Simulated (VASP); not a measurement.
Here is a VASP 6.6.1 calculation.

Contents of INCAR:

```
PREC     = Accurate       # precision mode
ENCUT    = 520            # plane-wave cutoff, eV
EDIFF    = 1E-6           # SCF threshold, eV
ISMEAR   = -1             # smearing method
SIGMA    = 0.05           # smearing width, eV
LREAL    = Auto         
LASPH    = T              # aspherical terms in the spheres
NELM     = 200            # most SCF steps
ALGO     = Normal         # electronic algorithm
ISIF     = 2              # what is computed and relaxed
LWAVE    = F              # write WAVECAR
LCHARG   = F              # write CHGCAR
ISPIN    = 2              # spin polarisation
MAGMOM   = 0 0 0 0 0 0 0 0.75 0 0 0 0 0 0 0 0.75 0 0 0 0 0 0 0 0.75 0 0 0 0 0 0 0 0.75 0 0 0 0 0 0 0 0 0 0 0 0 0 0 0 0 0 0 0 0 0 0 0 0 0 0 0 0 0 0 0 # initial moments
LORBIT   = 11             # projections on sites
GGA      = PS             # functional
NBANDS   = 166            # bands
ISYM     = -1           
GGA_COMPAT= F
```

The input KPOINTS:

```
explicit points
1
Reciprocal
  0.25000000   0.25000000   0.25000000 1
```

Contents of POSCAR:

```
B32N31
1.0
    7.2115910000      0.0000000000      0.0000000000
    0.0000000000      7.2115910000      0.0000000000
    0.0000000000      0.0000000000      7.2115910000
B N
32 31
Direct
    0.0005300000      0.0007410000      0.9999640000
    0.0002690000      0.0004370000      0.4999350000
    0.0002730000      0.5007100000      0.9996650000
    0.9994770000      0.5007430000      0.4999610000
    0.5005840000      0.0003750000      0.9995980000
    0.5005670000      0.9996750000      0.4999260000
    0.5005670000      0.5007110000      0.9988970000
    0.4888620000      0.4893770000      0.4885800000
    0.2502820000      0.2504620000      0.9989400000
    0.2491040000      0.2492440000      0.4989280000
    0.2512590000      0.7506840000      0.9990680000
    0.2514210000      0.7485220000      0.4989310000
    0.7505680000      0.2513860000      0.9990890000
    0.7482800000      0.2517340000      0.4990140000
    0.7506550000      0.7508120000      0.0007380000
    0.7529780000      0.7530600000      0.5048090000
    0.2502830000      0.9997180000      0.2496820000
    0.2512540000      0.9998470000      0.7499090000
    0.2491050000      0.4997090000      0.2484630000
    0.2514230000      0.4997140000      0.7477470000
    0.7505660000      0.9998670000      0.2506090000
    0.7506610000      0.0015100000      0.7500350000
    0.7482850000      0.4997920000      0.2509540000
    0.7530010000      0.5055750000      0.7523110000
    0.9995320000      0.2504600000      0.2496820000
    0.9996790000      0.2514070000      0.7499650000
    0.9996770000      0.7507350000      0.2506330000
    0.0013530000      0.7508040000      0.7500200000
    0.4995300000      0.2493230000      0.2485430000
    0.4996180000      0.2516680000      0.7477030000
    0.4996190000      0.7484840000      0.2508820000
    0.5052980000      0.7528820000      0.7521050000
    0.1254030000      0.1255840000      0.1248060000
    0.1246870000      0.1248170000      0.6243290000
    0.1246870000      0.6251050000      0.1240410000
    0.1258860000      0.6256950000      0.6249130000
    0.6249880000      0.1248270000      0.1240510000
    0.6254420000      0.1261240000      0.6249120000
    0.6254440000      0.6256940000      0.1253440000
    0.3751950000      0.3754020000      0.1234550000
    0.3727730000      0.3729890000      0.6232830000
    0.3760560000      0.8750190000      0.1248070000
    0.3796220000      0.8723440000      0.6240190000
    0.8748640000      0.3761890000      0.1248770000
    0.8722150000      0.3798100000      0.6241010000
    0.8755110000      0.8757430000      0.1258150000
    0.8762150000      0.8763400000      0.6261010000
    0.3751930000      0.1242350000      0.3746190000
    0.3760540000      0.1255870000      0.8742390000
    0.3727670000      0.6240590000      0.3722000000
    0.3796290000      0.6247980000      0.8715650000
    0.8748600000      0.1256530000      0.3754120000
    0.8755180000      0.1265870000      0.8749690000
    0.8722100000      0.6248720000      0.3790350000
    0.8762190000      0.6268740000      0.8755730000
    0.1240720000      0.3753810000      0.3746010000
    0.1254440000      0.3761760000      0.8742930000
    0.1254400000      0.8750680000      0.3753980000
    0.1264610000      0.8756950000      0.8749150000
    0.6237910000      0.3731510000      0.3723670000
    0.6247310000      0.3797560000      0.8716250000
    0.6247280000      0.8724010000      0.3789730000
    0.6267650000      0.8761540000      0.8753830000
```

Potentials or basis: VASP PAW PBE potentials, release 64 (B, N).

Run with:

```bash
$ cat potpaw_PBE.64/B/POTCAR potpaw_PBE.64/N/POTCAR > POTCAR
$ mpirun -np 1 vasp_std > vasp.out
```

(1) What does it give for the net moment?

(2) Estimate the site moments.

(3) Predict the pressure.

Answers

(1) 1.00 μB per cell.

(2) B +0.00, +0.01, +0.34, +0.02, -0.00 (each value once); N +0.00, -0.00, +0.01 (each value once) μB.

(3) -0.5 GPa.

Caveat: the PAW data sets were made with another functional, which shifts forces and pressure a little.

Timing: the PBEsol single point behind this (63 atoms in its input) took 3.9 min of wall time on one MPI rank of Intel Xeon Platinum 8488C (Sapphire Rapids). The host was shared with other jobs.
